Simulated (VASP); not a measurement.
A run of VASP 6.6.1:

The input INCAR:

```
  PREC = Accurate
  ENCUT = 500
  EDIFF = 1E-6
  ISMEAR = 0
  SIGMA = 0.1
  LREAL = F
  LASPH = T
  NELM = 120
  ALGO = Normal
  ISIF = 2
  LWAVE = F
  LCHARG = T
  GGA = PE
  LELF = T
  LVHAR = T
  NBANDS = 20
  GGA_COMPAT = F
```

KPOINTS

```
Automatic mesh
0
Gamma
  4 4 4
```

File POSCAR:

```
SbS3
1.0
    4.4858882200      0.0000000000      0.0000000000
    0.0000000000      4.4858882200      0.0000000000
    0.0000000000      0.0000000000      4.3009030500
Sb S
1 3
Direct
    0.0000000000      0.0000000000      0.0000000000
    0.5000000000      0.5000000000      0.0000000000
    0.0000000000      0.5000000000      0.5000000000
    0.5000000000      0.0000000000      0.5000000000
```

Potentials or basis: VASP PAW PBE potentials, release 64 (Sb, S).

The run is started by

```console
$ cat potpaw_PBE.64/Sb/POTCAR potpaw_PBE.64/S/POTCAR > POTCAR
$ mpirun -np 1 vasp_std > vasp.out
```

Hardware: 1 thread of Intel(R) Xeon(R) Processor (Emerald Rapids), with other jobs on the host.

Q: Estimate the wall time of this run.

A: Run time: 20 s on 1 thread of Intel(R) Xeon(R) Processor (Emerald Rapids), with other jobs on the host, peak memory 0.19 GiB. Counts: scf iterations 15, k points 18.
